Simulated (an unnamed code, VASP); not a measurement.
# One calculation of AgPdO2, two programs

The input INCAR:

```
PREC = Accurate
ENCUT = 520
EDIFF = 1E-6
ISMEAR = -1
SIGMA = 0.05
LREAL = F
LASPH = T
NELM = 80
ALGO = Normal
ISIF = 2
LWAVE = F
LCHARG = F
GGA = CA
NBANDS = 24
```

Contents of KPOINTS:

```
regular mesh
0
Gamma
  8 7 5
```

The input POSCAR:

```
AgPdO2
1.0
    3.0045097400      0.0000000000      0.0000000000
    0.0000000000      3.3471709200      0.0000000000
    0.0000000000      0.0000000000      5.4231404900
Ag Pd O
1 1 2
Direct
    0.5000000000      0.5000000000      0.5000000000
    0.0300000000      0.0000000000     -0.0147625518
    0.4700000000      0.0000000000      0.2608050818
    0.5000000000      0.0000000000      0.7539574700
```

Input for the unnamed code:

```yaml
crystal:
  lattice:
    - [3.00450974, 0.0, 0.0]
    - [0.0, 3.34717092, 0.0]
    - [0.0, 0.0, 5.42314049]
  atoms:
    - { symbol: Ag, position: [0.5, 0.5, 0.5] }
    - { symbol: Pd, position: [0.03, 0.0, -0.0147625518] }
    - { symbol: O, position: [0.47, 0.0, 0.2608050818] }
    - { symbol: O, position: [0.5, 0.0, 0.75395747] }
kpoints:
  mp_grid: { grid: [8, 7, 5] }
scf:
  occupations: { method: fermi_dirac, width: 0.05 }
hamiltonian:
  xc: lda
  pseudopotentials: { kind: paw }
output:
  forces: true
  stress: true
  eigenvalues: true
  populations: true
  write_density: true
  write_potential: true
  elf: true
  volumetric_format: npy
```

Change from the starting cell: shortest bond scaled by 1.12, PAW files.

Alike in both runs: task single point; functional LDA; k mesh 8 × 7 × 5; occupations fermi-dirac, width 0.05 eV; no spin polarisation.

|  | VASP | unnamed code |
| --- | --- | --- |
| version | VASP 6.6.1 | unnamed code |
| potentials or method | VASP PAW LDA potentials, release 64 (Ag, Pd, O) | PAW with the unnamed code's default frozen-core files, scalar-relativistic |
| plane-wave cutoff (eV) | 520 | 420 |
| valence electrons in the cell | 33 | 49 |

|  | VASP | unnamed code | unnamed code less VASP |
| --- | --- | --- | --- |
| pressure (GPa) | -6.0 | -6.2 | -0.25 |
| traceless stress, the component that is largest in VASP (GPa) | -0.94 | -1.06 | -0.122 |
| rms of the force components (eV/Å) | 1.161 | 1.135 | -0.0255 |

LDA's correlation is that of Perdew and Zunger in VASP and of Perdew and Wang (1992) in the unnamed code. Atom by atom the forces differ by 0.030 eV/Å (rms over components). VASP's potentials hold 33 valence electrons a cell and the unnamed code's 49, so a difference there can come from the potentials and not from the codes.

Cost of the runs:

- unnamed code: 4.5 s of wall time on 1 thread of an AMD EPYC 9R45 (Zen 5), started by `dft run input.yaml --threads 1 --pin off --max-ram 3072MiB --backend cpu --events-out ev --progress --plain --runs-dir out`.

Each run was timed once on a shared host, so it is rough. A run may also have computed things that aren't shown. The unnamed code was a development build. These times show the scale of the cost.
